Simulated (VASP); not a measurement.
# TaN in VASP: a series of runs

Runs on TaN. Level: PBE. Tasks: single point.

Everything below comes from runs of VASP 6.6.1. Logs are shortened: lines on timing, memory, paths and dates and some standing lists are left out, and cuts for length are marked.

### 1 The cell of the first run

Symmetry: P6_3/mmc, No. 194, hexagonal system. Conventional cell: a = 2.878 Å, b = 2.878 Å, c = 5.914 Å, α = 90.00°, β = 90.00°, γ = 120.00°. Ta (site symmetry -3m) has 6 N at 2.22 Å and 8 Ta at 2.88 to 2.96 Å within 3.0 Å. N (site symmetry -6m2) has 6 Ta at 2.22 Å and 6 N at 2.88 Å within 2.9 Å.

### 2 Single point, PBE

File INCAR:

```
SYSTEM = TaN
  PREC = Accurate
  ENCUT = 520
  EDIFF = 1E-6
  ISMEAR = 0
  SIGMA = 0.15
  LREAL = .FALSE.
  LASPH = .TRUE.
  NELM = 60
  ALGO = Normal
  ISIF = 2
  LWAVE = .FALSE.
  LCHARG = .FALSE.
  GGA = PE
  NBANDS = 24
```

File KPOINTS:

```
Automatic mesh
0
G
  15 15 8
  0 0 0
```

File POSCAR:

```
TaN
1.0
    2.8781049112      0.0000000000      0.0000000000
   -1.4390524556      2.4925119678      0.0000000000
    0.0000000000      0.0000000000      5.9142266377
Ta N
2 2
Direct
    0.0000000000      0.0000000000      0.0000000000
    0.0000000000      0.0000000000      0.5000000000
    0.3333333333      0.6666666667      0.2500000000
    0.6666666667      0.3333333333      0.7500000000
```

Potentials or basis: VASP PAW PBE potentials, release 64 (Ta_pv, N).

On the command line:

```
$ cat potpaw_PBE.64/Ta_pv/POTCAR potpaw_PBE.64/N/POTCAR > POTCAR
$ mpirun -np 1 vasp_std > vasp.out
```

OUTCAR:

```text
SYSTEM = TaN
   PREC = Accurate
   ENCUT = 520
   EDIFF = 1E-6
   ISMEAR = 0
   LREAL = .FALSE.
   LASPH = .TRUE.
   NELM = 60
   ISIF = 2
   GGA = PE

 ion  position               nearest neighbor table
   1  0.000  0.000  0.000-   3 2.22   4 2.22   3 2.22   4 2.22   4 2.22   3 2.22   2 2.96   2 2.96

   2  0.000  0.000  0.500-   3 2.22   4 2.22   3 2.22   4 2.22   4 2.22   3 2.22   1 2.96   1 2.96

   3  0.333  0.667  0.250-   1 2.22   2 2.22   1 2.22   2 2.22   1 2.22   2 2.22
   4  0.667  0.333  0.750-   1 2.22   2 2.22   1 2.22   2 2.22   1 2.22   2 2.22

  LATTYP: Found a hexagonal cell.
 ALAT       =     2.8781049112
 C/A-ratio  =     2.0549030769

  Lattice vectors:

 A1 = (   2.8781049112,   0.0000000000,   0.0000000000)
 A2 = (  -1.4390524556,   2.4925119678,   0.0000000000)
 A3 = (   0.0000000000,   0.0000000000,   5.9142266377)

Analysis of symmetry for initial positions (statically):
=====================================================================
 Subroutine PRICEL returns:
 Original cell was already a primitive cell.

 Routine SETGRP: Setting up the symmetry group for a
 hexagonal supercell.

 Subroutine GETGRP returns: Found 24 space group operations
 (whereof 12 operations were pure point group operations)
 out of a pool of 24 trial point group operations.

The static configuration has the point symmetry D_3d.
 The point group associated with its full space group is D_6h.

Analysis of symmetry for dynamics (positions and initial velocities):
=====================================================================
 Subroutine PRICEL returns:
 Original cell was already a primitive cell.

 Routine SETGRP: Setting up the symmetry group for a
 hexagonal supercell.

 Subroutine GETGRP returns: Found 24 space group operations
 (whereof 12 operations were pure point group operations)
 out of a pool of 24 trial point group operations.

The dynamic configuration has the point symmetry D_3d.
 The point group associated with its full space group is D_6h.

 Subroutine INISYM returns: Found 24 space group operations
 (whereof 12 operations are pure point group operations),
 and found     1 'primitive' translations

----------------------------------------------------------------------------------------

                                     Primitive cell

  volume of cell :      42.4270

  direct lattice vectors                    reciprocal lattice vectors
     2.878104911  0.000000000  0.000000000     0.347450851  0.200600842  0.000000000
    -1.439052456  2.492511968  0.000000000     0.000000000  0.401201684  0.000000000
     0.000000000  0.000000000  5.914226638     0.000000000  0.000000000  0.169083815

  length of vectors
     2.878104911  2.878104911  5.914226638     0.401201684  0.401201684  0.169083815

  position of ions in fractional coordinates (direct lattice)
     0.000000000  0.000000000  0.000000000
     0.000000000  0.000000000  0.500000000
     0.333333333  0.666666667  0.250000000
     0.666666667  0.333333333  0.750000000

  ion indices of the primitive-cell ions
   primitive index   ion index
                 1           1
                 2           2
                 3           3
                 4           4

----------------------------------------------------------------------------------------

 KPOINTS: Automatic mesh

Automatic generation of k-mesh.
 Grid dimensions read from file:
 generate k-points for:   15   15    8

 Generating k-lattice:

  Cartesian coordinates                     Fractional coordinates (reciprocal lattice)
     0.023163390  0.013373389  0.000000000     0.066666667  0.000000000  0.000000000
     0.000000000  0.026746779  0.000000000     0.000000000  0.066666667  0.000000000
     0.000000000  0.000000000  0.021135477     0.000000000  0.000000000  0.125000000

  Length of vectors
     0.026746779  0.026746779  0.021135477

  Shift w.r.t. Gamma in fractional coordinates (k-lattice)
     0.000000000  0.000000000  0.000000000

 Subroutine IBZKPT returns following result:
 ===========================================

 Found    135 irreducible k-points:

 Following reciprocal coordinates:
            Coordinates               Weight
  0.000000  0.000000  0.000000      1.000000
  0.066667  0.000000  0.000000      6.000000
  0.133333  0.000000  0.000000      6.000000
  0.200000  0.000000  0.000000      6.000000
  0.266667  0.000000  0.000000      6.000000
  0.333333  0.000000  0.000000      6.000000
[... 16 lines left out ...]
  0.333333  0.200000  0.000000     12.000000
  0.400000  0.200000  0.000000      6.000000
 [... further k-points ...]
   k-points           NKPTS =    135   k-points in BZ     NKDIM =    135   number of bands    NBANDS=     24
   number of dos      NEDOS =    301   number of ions     NIONS =      4
   total plane-waves  NPLWV =  27648
   dimension x,y,z NGX =    24 NGY =   24 NGZ =   48
   dimension x,y,z NGXF=    48 NGYF=   48 NGZF=   96
   ions per type =               2   2
   NGX,Y,Z   is equivalent  to a cutoff of  13.86, 13.86, 13.49 a.u.
   NGXF,Y,Z  is equivalent  to a cutoff of  27.73, 27.73, 26.99 a.u.
 SYSTEM =  TaN
   PREC   = accura    normal or accurate (medium, high low for compatibility)
   ISTART =      0    job   : 0-new  1-cont  2-samecut
   ICHARG =      2    charge: 1-file 2-atom 10-const
   ISPIN  =      1    spin polarized calculation?
   LNONCOLLINEAR =      F non collinear calculations
   LSORBIT =      F    spin-orbit coupling
   LASPH  =      T    aspherical Exc in radial PAW
   ENCUT  =  520.0 eV  38.22 Ry    6.18 a.u.   5.35  5.35 11.00*2*pi/ulx,y,z
   NELM   =     60;   NELMIN=  2; NELMDL= -5     # of ELM steps
   EDIFF  = 0.1E-05   stopping-criterion for ELM
   LREAL  =      F    real-space projection
   EDIFFG = 0.1E-04   stopping-criterion for IOM
   NSW    =      0    number of steps for IOM
   IBRION =     -1    ionic relax: 0-MD 1-quasi-New 2-CG
   NFREE  =      0    steps in history (QN), initial steepest desc. (CG)
   ISIF   =      2    stress and relaxation
   ISYM   =      2    0-nonsym 1-usesym 2-fastsym
   POTIM  = 0.5000    time-step for ionic-motion
   TEBEG  =    0.0;   TEEND  =   0.0 temperature during run
   PSTRESS=    0.0 pullay stress
   NELECT =      32.0000    total number of electrons
   NUPDOWN=      -1.0000    fix difference up-down
   EMIN   =  10.00;   EMAX   =-10.00  energy-range for DOS
   EFERMI =   0.00;   METHOD = LEGACY
   ISMEAR =     0;   SIGMA  =   0.15  broadening in eV -4-tet -1-fermi 0-gaus
   EFERMI_NEDOS =   21; number of points for ismear=-14 and -15
   IALGO  =     38    algorithm
   IMIX   =      4    mixing-type and parameters
     AMIX     =   0.40;   BMIX     =  1.00
     AMIX_MAG =   1.60;   BMIX_MAG =  1.00
  volume/ion in A,a.u.               =      10.61        71.58
  Fermi-wavevector in a.u.,A,eV,Ry     =   1.490199  2.816067 30.214356  2.220692
  Thomas-Fermi vector in A             =   2.603011
   LORBIT       =      0    0 simple, 1 ext, 2 COOP (PROOUT), +10 PAW based schemes
   GGA     = PE    functional components
   LHFCALC =     F    Hartree Fock is set to
   AEXX    =    0.0000 exact exchange contribution
   IVDW    =     0    specifies the selected vdW correction
   LEPSILON=     F    determine dielectric tensor
   LRPA    =     F    only Hartree local field effects (RPA)
 non-spin polarized calculation
 Gauss-broadening in eV      SIGMA  =   0.15
  energy-cutoff  :      520.00
  volume of cell :       42.43
 maximum number of plane-waves:      1174
 NGX is ok and might be reduce to    24

 number of electron      31.9999996 magnetization

 Free energy of the ion-electron system (eV)
  ---------------------------------------------------
  ext. energy  EPLUGINS =         0.00000000
  ---------------------------------------------------
  free energy    TOTEN  =       -43.98267569 eV

  energy without entropy =      -43.97230877  energy(sigma->0) =      -43.97749223

 E-fermi :   8.4032     XC(G=0): -13.4384

 val. band max:        8.3834003666   @ k =   0.3333   0.3333   0.1250
 cond. band min:       8.4390340251   @ k =   0.2667   0.2667   0.1250
 fundamental gap:      0.0556336586
 Fermi energy:         8.4031696204

 k-point     1 :       0.0000    0.0000    0.0000
  band No.  band energies     occupation
      1     -27.1799      2.00000
      2     -26.4082      2.00000
      3     -26.0839      2.00000
      4     -26.0839      2.00000
      5     -26.0229      2.00000
      6     -26.0229      2.00000
[... 16 lines left out ...]
     23      12.5060      0.00000
     24      14.5253      0.00000

 k-point     2 :       0.0667    0.0000    0.0000
  band No.  band energies     occupation
      1     -27.1670      2.00000
      2     -26.4004      2.00000
      3     -26.1420      2.00000
      4     -26.0962      2.00000
      5     -26.0764      2.00000
      6     -26.0345      2.00000
[... 16 lines left out ...]
     23      12.5551      0.00000
     24      14.3413      0.00000

 k-point     3 :       0.1333    0.0000    0.0000
  band No.  band energies     occupation
      1     -27.1304      2.00000
      2     -26.3785      2.00000
      3     -26.3034      2.00000
      4     -26.2252      2.00000
      5     -26.1309      2.00000
      6     -26.0671      2.00000
[... 16 lines left out ...]
     23      12.9609      0.00000
     24      14.1493      0.00000

 k-point     4 :       0.2000    0.0000    0.0000
  band No.  band energies     occupation
      1     -27.0759      2.00000
      2     -26.5336      2.00000
      3     -26.4392      2.00000
      4     -26.3457      2.00000
      5     -26.1814      2.00000
      6     -26.1148      2.00000
[... 16 lines left out ...]
     23      13.4308      0.00000
     24      14.6152      0.00000

 k-point     5 :       0.2667    0.0000    0.0000
  band No.  band energies     occupation
      1     -27.0133      2.00000
      2     -26.7874      2.00000
      3     -26.6766      2.00000
      4     -26.3082      2.00000
      5     -26.2389      2.00000
      6     -26.1690      2.00000
[... 16 lines left out ...]
     23      14.1253      0.00000
     24      15.4613      0.00000

 k-point     6 :       0.3333    0.0000    0.0000
  band No.  band energies     occupation
      1     -27.0276      2.00000
      2     -26.9460      2.00000
      3     -26.8966      2.00000
      4     -26.2933      2.00000
      5     -26.2720      2.00000
      6     -26.2204      2.00000
[... 16 lines left out ...]
     23      14.7191      0.00000
     24      15.8064      0.00000
[... 379 lines left out ...]
 k-point    21 :       0.2000    0.2000    0.0000
  band No.  band energies     occupation
      1     -26.9684      2.00000
      2     -26.9367      2.00000
      3     -26.8458      2.00000
      4     -26.4284      2.00000
      5     -26.3470      2.00000
      6     -26.2626      2.00000
[... 16 lines left out ...]
     23      14.1433      0.00000
     24      15.1402      0.00000

 k-point    22 :       0.2667    0.2000    0.0000
  band No.  band energies     occupation
      1     -27.0763      2.00000
      2     -26.9476      2.00000
      3     -26.8907      2.00000
      4     -26.5351      2.00000
      5     -26.4460      2.00000
      6     -26.2363      2.00000
[... 16 lines left out ...]
     23      14.6043      0.00000
     24      15.6181      0.00000

 k-point    23 :       0.3333    0.2000    0.0000
  band No.  band energies     occupation
      1     -27.1432      2.00000
      2     -27.0109      2.00000
      3     -26.8589      2.00000
      4     -26.6129      2.00000
      5     -26.5181      2.00000
      6     -26.2182      2.00000
[... 16 lines left out ...]
     23      15.0381      0.00000
     24      16.0398      0.00000

 k-point    24 :       0.4000    0.2000    0.0000
  band No.  band energies     occupation
      1     -27.1657      2.00000
      2     -27.0322      2.00000
      3     -26.8474      2.00000
      4     -26.6415      2.00000
      5     -26.5445      2.00000
      6     -26.2118      2.00000
[... 16 lines left out ...]
     23      15.1965      0.00000
     24      16.2298      0.00000

 [... further k-points ...]

------------------------ aborting loop because EDIFF is reached ----------------------------------------

  FORCE on cell =-STRESS in cart. coord.  units (eV):
  Direction    XX          YY          ZZ          XY          YZ          ZX
  --------------------------------------------------------------------------------------
  -------------------------------------------------------------------------------------
  Total        3.2628809      3.2628809      1.2895450      0.0000000      0.0000000      0.0000000
  in kB      123.2168122    123.2168122     48.6973392      0.0000000      0.0000000      0.0000000
  external PRESSURE =      98.3769878 kB  Pullay stress =       0.0000000 kB

 VOLUME and BASIS-vectors are now :
 -----------------------------------------------------------------------------
  energy-cutoff  :      520.00
  volume of cell :       42.43
      direct lattice vectors                 reciprocal lattice vectors
     2.878104911  0.000000000  0.000000000     0.347450851  0.200600842  0.000000000
    -1.439052456  2.492511968  0.000000000     0.000000000  0.401201684  0.000000000
     0.000000000  0.000000000  5.914226638     0.000000000  0.000000000  0.169083815

 POSITION                                       TOTAL-FORCE (eV/Angst)
 -----------------------------------------------------------------------------------
      0.00000      0.00000      0.00000         0.000000      0.000000      0.000000
      0.00000      0.00000      2.95711         0.000000      0.000000      0.000000
     -0.00000      1.66167      1.47856        -0.000000     -0.000000      0.000000
      1.43905      0.83084      4.43567         0.000000      0.000000     -0.000000
 -----------------------------------------------------------------------------------
    total drift:                               -0.000000      0.000000      0.000000

  FREE ENERGIE OF THE ION-ELECTRON SYSTEM (eV)
  ---------------------------------------------------
  free  energy   TOTEN  =       -43.9826756865 eV

  energy  without entropy=      -43.9723087702  energy(sigma->0) =      -43.97749223
```

It took 51 s on 1 thread of Intel Xeon 6975P-C (Granite Rapids), shared host; peak memory 0.26 GiB.

What came out:

```yaml
Free_energy: -43.9827 eV
Pressure: 9.8 GPa
Band_gap_on_the_k_mesh: zero (bands 16 and 17 overlap by 1.00 eV)
```

Caveat: the stress differs along the axes, from 5 to 12 GPa; spin-orbit coupling is left out, which moves the levels of the heavy elements.

### 3 Single point, PBE

This run uses another cell than the first one, of 11.19 Å³/atom.

File INCAR:

```
ALGO = Normal
EDIFF = 1E-6
ENCUT = 520
GGA = PE
ISIF = 2
ISMEAR = 0
LASPH = True
LCHARG = False
LREAL = False
LWAVE = False
NBANDS = 24
NELM = 80
PREC = Accurate
SIGMA = 0.15
```

File KPOINTS:

```
k-points
0
Gamma
  15 15 8
```

POSCAR, as its differences from that of step 2:

```diff
@@ -2,4 +2,4 @@
 1.0
-    2.8781049112      0.0000000000      0.0000000000
-   -1.4390524556      2.4925119678      0.0000000000
+    2.9556944426      0.0000000000      0.0000000000
+   -1.4778472213      2.5597064731      0.0000000000
     0.0000000000      0.0000000000      5.9142266377
```

Potentials or basis: VASP PAW PBE potentials, release 64 (Ta_pv, N).

On the command line:

```
$ cat potpaw_PBE.64/Ta_pv/POTCAR potpaw_PBE.64/N/POTCAR > POTCAR
$ mpirun -np 1 vasp_std > vasp.out
```

Run time: 51 s. Hardware: 1 thread of Intel Xeon 6975P-C (Granite Rapids), shared host; peak memory 0.26 GiB.

It converged, with:

| Property | Result |
| --- | --- |
| Free energy | -44.0000 eV |
| Pressure | -7.1 GPa |
| Band gap on the k mesh | zero (bands 16 and 17 overlap by 0.90 eV) |

Stress tensor (GPa, compression positive):
```
-9.12  0.00  0.00
 0.00 -9.12  0.00
 0.00  0.00 -2.95
```

Levels at points of the mesh, in eV from the Fermi level:
```tsv
k point	band 14	band 15	band 16	band 17	band 18	band 19
(0.00, 0.00, 0.00)	-2.06	-2.06	-0.24	-0.24	0.45	0.45
(0.00, 0.00, 0.50)	-3.89	-0.60	-0.60	0.91	0.91	0.91
```

Caveat: the stress differs along the axes, from -9 to -3 GPa; spin-orbit coupling is left out, which moves the levels of the heavy elements.

[end of part 1 of 2]

The gap in the log of VASP goes by the Fermi energy; the results here count the filled bands.